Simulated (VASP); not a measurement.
Runs of VASP 6.6.1 on C. The structure is monoclinic, space group C2/m (No. 12). Conventional cell: a = 4.255 Å, b = 2.457 Å, c = 3.765 Å, α = 90.00°, β = 111.49°, γ = 90.00°. C (site symmetry m) has 3 C at 1.42 Å within 1.9 Å. 

```csv
task,level,potentials or basis,cell,k mesh,cutoff (eV),smearing,grid for exact exchange (PRECFOCK),share of exact exchange,screening parameter,pressure (GPa),relaxed volume (Å³/atom),largest force (eV/Å)
single point,PBE0,"VASP PAW PBE potentials, release 64 (C)",as given,8 × 8 × 6,520,gaussian 0.01 eV,Normal,0.25,-,(a),-,0.01
single point,HSE06,"VASP PAW PBE potentials, release 64 (C)",as given,8 × 8 × 6,520,fermi-dirac 0.05 eV,Normal,0.25,0.2079 1/Å,-1.3,-,0.01
relaxation of cell and atoms,RPBE,"VASP PAW PBE potentials, release 64 (C_h)",relaxed,13 × 13 × 8,1300,fermi-dirac 0.05 eV,-,-,-,0.0,11.87,0.01
relaxation of cell and atoms,PBE0,"VASP PAW PBE potentials, release 64 (C)",relaxed,7 × 7 × 4,600,fermi-dirac 0.05 eV,Normal,0.25,-,0.0,10.05,0.01
```

Alike in all rows: no spin polarisation.

Problem. Estimate the missing entries.

Solution. (a) -1.5.

Caveats: some runs use coarse meshes; this functional lacks dispersion, which binds layers or chains, so the pressure and a relaxed spacing across them are unreliable; the PAW data sets were made with another functional, which shifts forces and pressure a little; the volume moved by over 15 % at a fixed basis, so the end points are rough (at least some runs).

Wall times with 2 atoms in the input: PBE0 single point, 50 min; HSE06 single point, 52 min; RPBE cell relaxation, 54 min; PBE0 cell relaxation, 76 min. They ran on one MPI rank of various AMD EPYC and Intel Xeon processors. Launch command: `mpirun -np 1 vasp_std > vasp.out`. Each time covers all that its run computed. The hosts were shared, so the times are rough.
